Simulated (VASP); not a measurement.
Input of a VASP 6.6.1 run:

Contents of INCAR:

```
PREC = Accurate ; ENCUT = 500
EDIFF = 1E-6 ; ISMEAR = 0
SIGMA = 0.1 ; LREAL = F
LASPH = T ; NELM = 120
ALGO = Normal ; ISIF = 2
LWAVE = F ; LCHARG = F
GGA = PE ; NBANDS = 36
GGA_COMPAT = F
```

Contents of KPOINTS:

```
Automatic mesh
0
Gamma
  6 6 2
```

POSCAR

```
SiGe3Pt
1.0
    4.0525659088      0.0000000000      0.0000000000
   -2.0262829544      3.5096250275      0.0000000000
    0.0000000000      0.0000000000      7.6361622065
Si Ge Pt
1 3 1
Direct
    0.0000000000      0.0000000000      0.4474614041
    0.6666666667      0.3333333333      0.5450532168
    0.6666666667      0.3333333333      0.8803616153
    0.0000000000      0.0000000000      0.1254870800
    0.3333333333      0.6666666667      0.0016366838
```

Potentials or basis: VASP PAW PBE potentials, release 64 (Si, Ge_d, Pt).

Command:

```bash
$ cat potpaw_PBE.64/Si/POTCAR potpaw_PBE.64/Ge_d/POTCAR potpaw_PBE.64/Pt/POTCAR > POTCAR
$ mpirun -np 1 vasp_std > vasp.out
```

**Question.** Predict the pressure.

**Answer.** 0.2 GPa.

**Question.** Estimate the band gap on the k mesh.

**Answer.** Zero (bands 28 and 29 overlap by 2.41 eV).

**Question.** What does it give for the largest force?

**Answer.** 0.030 eV/Å.

Stress tensor (GPa, compression positive):
```
 0.82  0.00  0.00
 0.00  0.82  0.00
 0.00  0.00 -1.18
```

Caveat: the k points lie up to 0.41 Å⁻¹ apart, too coarse for converged energies and pressures of a metal; spin-orbit coupling is left out, which moves the levels of the heavy elements.

Time and hardware: the PBE single point behind this (5 atoms in its input) took 47 s of wall time on one MPI rank of Intel Xeon 8481C. The host was shared, so the time is rough.
